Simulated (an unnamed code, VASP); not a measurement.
## SiO2: VASP beside the unnamed code

```
CELL_PARAMETERS angstrom
-5.06543 5.06543 5.06543
5.06543 -5.06543 5.06543
5.06543 5.06543 -5.06543
ATOMIC_POSITIONS crystal
Si 0.12500 0.75000 0.87500
Si 0.75000 0.37500 0.62500
Si 0.62500 0.37500 0.25000
Si 0.75000 0.87500 0.12500
Si 0.12500 0.87500 0.25000
Si 0.25000 0.12500 0.87500
Si 0.87500 0.12500 0.75000
Si 0.37500 0.62500 0.75000
Si 0.37500 0.25000 0.62500
Si 0.87500 0.25000 0.12500
Si 0.25000 0.62500 0.37500
Si 0.62500 0.75000 0.37500
O 0.31455 0.40727 0.65727
O 0.34273 0.68545 0.59273
O 0.25000 0.65727 0.84273
O 0.40727 0.25000 0.09273
O 0.15727 0.90727 0.81455
O 0.25000 0.09273 0.40727
O 0.59273 0.34273 0.68545
O 0.15727 0.75000 0.34273
O 0.90727 0.81455 0.15727
O 0.40727 0.65727 0.31455
O 0.75000 0.34273 0.15727
O 0.59273 0.75000 0.90727
O 0.65727 0.84273 0.25000
O 0.34273 0.15727 0.75000
O 0.90727 0.59273 0.75000
O 0.65727 0.31455 0.40727
O 0.09273 0.40727 0.25000
O 0.09273 0.18545 0.84273
O 0.75000 0.90727 0.59273
O 0.84273 0.25000 0.65727
O 0.18545 0.84273 0.09273
O 0.81455 0.15727 0.90727
O 0.84273 0.09273 0.18545
O 0.68545 0.59273 0.34273
```

Alike in both runs: task electric field gradients; functional PBE; k mesh 4 × 4 × 4; occupations fermi-dirac, width 0.02 eV; no spin polarisation.

|  | VASP | unnamed code |
| --- | --- | --- |
| version | VASP 6.6.1 | unnamed code |
| potentials or method | VASP PAW PBE potentials, release 64 (Si, O) | plane-wave PAW, scalar-relativistic |
| plane-wave cutoff (eV) | 520 | 420 |
| valence electrons in the cell | 192 | 192 |

|  | VASP | unnamed code | unnamed code less VASP |
| --- | --- | --- | --- |
| gap on the k mesh at the Fermi level (eV) | 5.82 | 5.83 | +0.002 |
| pressure (GPa) | 4.8 | 4.7 | -0.12 |
| rms of the force components (eV/Å) | 0.123 | 0.126 | +0.0030 |
| size of Vzz on the site where it differs most (V/Å²) | 90.4 | 94.9 | +4.50 |

Atom by atom the forces differ by 0.003 eV/Å (rms over components). The functional is the same, so the differences come from potentials, cutoffs and numerics.

How long it took:

- unnamed code: 87 s of wall time on 1 thread (processor not recorded), started by `dft run input.yaml --threads 1 --pin off --max-ram 2560MiB --backend cpu --events-out ev --progress --plain --runs-dir out`.

Each run was timed once on a host shared with other jobs, which can slow it. A run may also have computed things that aren't shown. The unnamed code was a development build.
